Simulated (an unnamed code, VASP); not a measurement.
**Two plane-wave programs on Bi2Te3**

```xyz
5
Lattice="7.0263 0.0000 0.0000 -3.5132 6.0850 0.0000 0.0000 0.0000 4.5018" Properties=species:S:1:pos:R:3 pbc="T T T"
Bi    0.0000    4.0567    0.0000
Bi    3.5132    2.0283    2.2509
Te   -1.8954    5.1510    2.2509
Te    0.0000    1.8680    2.2509
Te    1.8954    5.1510    2.2509
```

Alike in both runs: functional PBE; k mesh 6 × 6 × 4; occupations gaussian, width 0.1 eV; no spin polarisation.

The unnamed code relaxed the structure, and its values are those at the end. VASP's run is a single point on that final structure, the one shown.

```csv
,VASP,unnamed code
version,VASP 6.6.1,unnamed code
potentials or method,"VASP PAW PBE potentials, release 64 (Bi_d, Te)","scalar-relativistic, plane waves, PAW"
plane-wave cutoff (eV),520,420
valence electrons in the cell,48,78
```

|  | VASP | unnamed code | unnamed code less VASP |
| --- | --- | --- | --- |
| gap on the k mesh at the Fermi level (eV) | none | none | - |
| pressure (GPa) | -0.1 | -0.1 | +0.04 |
| rms of the force components (eV/Å) | 0.007 | 0.004 | -0.0030 |

A gap of «none» marks a metal or a gap that the smearing closes. The functional is the same, so the differences come from potentials, cutoffs and numerics. VASP's potentials hold 48 valence electrons a cell and the unnamed code's 78, so a difference there can come from the potentials and not from the codes.

Neither program's run includes spin-orbit coupling.

How long it took:

|  | unnamed code | VASP |
| --- | --- | --- |
| wall time | 211 s | not given |
| run on | 1 thread | 1 core |
| processor | Arm Neoverse V2 | virtual AMD Turin |
| launch command | `dft run input.yaml --threads 1 --pin off --max-ram 2560MiB --backend cpu --events-out ev --progress --plain --runs-dir out` | `mpirun -np 1 vasp_std > vasp.out` |

Each run was timed once on a host shared with other jobs, which can slow it. The unnamed code's time covers its whole relaxation, of 15 steps. The unnamed code was a development build. These times show the scale of the cost.
